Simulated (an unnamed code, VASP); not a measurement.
## WS2: VASP beside the unnamed code

```
W S
1.0
     0.00000    2.97884    2.97884
     2.97884    0.00000    2.97884
     2.97884    2.97884    0.00000
W S
1 2
Cartesian
  0.0000 0.0000 0.0000
  1.4894 1.4894 1.4894
  4.4683 4.4683 4.4683
```

Change from the starting cell: ordered vacancies on the cation sites of caesium chloride (Fm-3m, No. 225).

Alike in both runs: task single point; functional PBE; k mesh 6 × 6 × 6; occupations gaussian, width 0.1 eV; no spin polarisation.

|  | VASP | unnamed code |
| --- | --- | --- |
| version | VASP 6.6.1 | unnamed code |
| potentials or method | VASP PAW PBE potentials, release 64 (W_sv, S) | scalar-relativistic, plane waves, PAW |
| plane-wave cutoff (eV) | 500 | 420 |
| valence electrons in the cell | 26 | 26 |

|  | VASP | unnamed code | unnamed code less VASP |
| --- | --- | --- | --- |
| gap on the k mesh at the Fermi level (eV) | none | none | - |
| pressure (GPa) | -6.0 | -6.0 | -0.03 |

A gap of «none» marks a metal or a gap that the smearing closes.

Neither program's run includes spin-orbit coupling.

How long it took:

|  | VASP | unnamed code |
| --- | --- | --- |
| wall time | not given | 1.1 s |
| run on | 1 core | 1 thread |
| processor | Intel Xeon 8259CL | Arm Neoverse V2 |
| launch command | `mpirun -np 1 vasp_std > vasp.out` | `dft run input.yaml --threads 1 --pin off --max-ram 2048MiB --backend cpu --events-out ev --progress --plain --runs-dir out` |

Each run was timed once on a host shared with other jobs, which can slow it. A time includes anything else that the run computed. The unnamed code was a development build.
